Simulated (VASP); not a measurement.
Write the native input for VASP 6.6.1 that does the following.

| Item | Value |
| --- | --- |
| Task | single point |
| Functional | PBE |
| Dispersion | D3(BJ) |
| Potentials or basis | VASP PAW PBE potentials, release 64 (Te, Mo_sv) |
| Cutoff | 520 eV |
| k mesh | 9 × 9 × 4 |
| Occupations | gaussian, width 0.05 eV |
| Spin | no spin polarisation |
| Dipole correction | no |
| Further INCAR settings | ALGO = Normal; EDIFF = 1e-06; NBANDS = 20 |

The structure of Te2Mo lies in POSCAR:

```
Te2Mo
1.0
    3.4951583719      0.0000000000      0.0000000000
   -1.7475791860      3.0268959403      0.0000000000
    0.0000000000      0.0000000000      7.6245546660
Te Mo
2 1
Direct
    0.3162696480      0.6325392959      0.7614144829
    0.3503970187      0.7007940374      0.2385855171
    0.0000000000      0.0000000000      0.0000000000
```

This cell differs from its parent crystal: atoms displaced along a vibrational mode.

One way to write it, as run:

INCAR

```
SYSTEM = Te2Mo
ALGO = Normal
EDIFF = 1E-6
ENCUT = 520
GGA = PE
ISIF = 2
ISMEAR = 0
IVDW = 12
LASPH = .True.
LCHARG = .False.
LREAL = .False.
LWAVE = .False.
NBANDS = 20
NELM = 100
PREC = Accurate
SIGMA = 0.05
```

KPOINTS

```
k-points
0
Gamma
  9 9 4
  0 0 0
```

Potentials or basis: VASP PAW PBE potentials, release 64 (Te, Mo_sv).

Command:

```console
$ cat potpaw_PBE.64/Te/POTCAR potpaw_PBE.64/Mo_sv/POTCAR > POTCAR
$ mpirun -np 1 vasp_std > vasp.out
```

It gave:

```json
{
 "Pressure": "0.3 GPa",
 "Largest force": "0.706 eV/Å",
 "Band gap on the k mesh": "0.97 eV (least direct gap 1.16 eV)",
 "Dispersion energy per atom": "-0.499 eV"
}
```

Caveat: the cell differs from its parent crystal (atoms displaced along a vibrational mode); spin-orbit coupling is left out, which moves the levels of the heavy elements.

Run time: 66 s on 1 thread of AMD EPYC 9R45 96-Core Processor (Zen 5) (shared host), peak memory 0.28 GiB.
